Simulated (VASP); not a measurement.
The system is Ga2O3.

```xyz
10
Lattice="6.1402 -1.5238 0.0000 6.1402 1.5238 0.0000 -1.3841 0.0000 5.6503" Properties=species:S:1:pos:R:3 pbc="T T T"
Ga    3.2411    0.0000    3.8720
Ga    7.6552    0.0000    1.7783
Ga   10.8854    0.0000    1.1595
Ga    0.0110    0.0000    4.4908
O     5.1547    0.0000    4.2001
O     5.7416    0.0000    1.4502
O     9.5468    0.0000    2.4679
O     1.3495    0.0000    3.1824
O     1.8691    0.0000    0.6168
O     9.0272    0.0000    5.0336
```

| Item | Value |
| --- | --- |
| Program | VASP 6.6.1 |
| Task | relaxation of cell and atoms |
| Functional | PBE |
| Potentials or basis | VASP PAW PBE potentials, release 64 (Ga_d, O) |
| Cutoff | 600 eV |
| k mesh | 8 × 8 × 4 |
| Occupations | fermi-dirac, width 0.02 eV |
| Spin | no spin polarisation |

At the start: pressure 7.1 GPa; volume 10.57 Å³/atom.

Problem. Where does the relaxation end?

Solution. Over 20 steps the energy falls by 8.8 meV/atom and the volume is 10.99 Å³/atom (+3.9 %); space group C2/m (No. 12, to 0.1 Å) before and after.

Step by step:
```csv
step,energy change (eV),largest force (eV/Å),pressure (GPa),volume (Å³)
1,0.0000,0.1704,7.12,105.73
2,-0.0275,0.2758,-5.17,113.09
3,-0.0853,0.1529,-0.03,109.67
4,-0.0853,0.1498,0.13,109.59
5,-0.0872,0.0499,0.12,109.69
6,-0.0872,0.0450,0.12,109.69
7,-0.0876,0.0355,-0.05,109.82
8,-0.0876,0.0346,-0.08,109.84
9,-0.0878,0.0225,0.00,109.82
10,-0.0879,0.0205,0.06,109.81
11,-0.0880,0.0172,-0.03,109.87
12,-0.0880,0.0170,-0.01,109.87
13,-0.0880,0.0150,-0.02,109.87
14,-0.0880,0.0138,-0.02,109.88
15,-0.0881,0.0067,0.04,109.86
16,-0.0881,0.0079,0.03,109.86
17,-0.0881,0.0064,-0.03,109.89
18,-0.0881,0.0058,0.00,109.89
19,-0.0881,0.0061,-0.01,109.89
20,-0.0881,0.0036,0.01,109.89
```

Final structure:
```
Ga O
1.0
     6.23032   -1.54324    0.00691
     6.23032    1.54324    0.00691
    -1.39808    0.00000    5.71293
Ga O
4 6
Direct
  0.34153 0.34153 0.68596
  0.65847 0.65847 0.31404
  0.91005 0.91005 0.20523
  0.08995 0.08995 0.79477
  0.50403 0.50403 0.74346
  0.49597 0.49597 0.25654
  0.82639 0.82639 0.43586
  0.17361 0.17361 0.56414
  0.16372 0.16372 0.10904
  0.83628 0.83628 0.89096
```

Timing: the PBE cell relaxation behind this (10 atoms in its input) took 69 min of wall time on 4 MPI ranks of virtual AMD Turin. Command: `mpirun -np 4 vasp_std > vasp.out`. The host was shared with other jobs, which can slow a run.
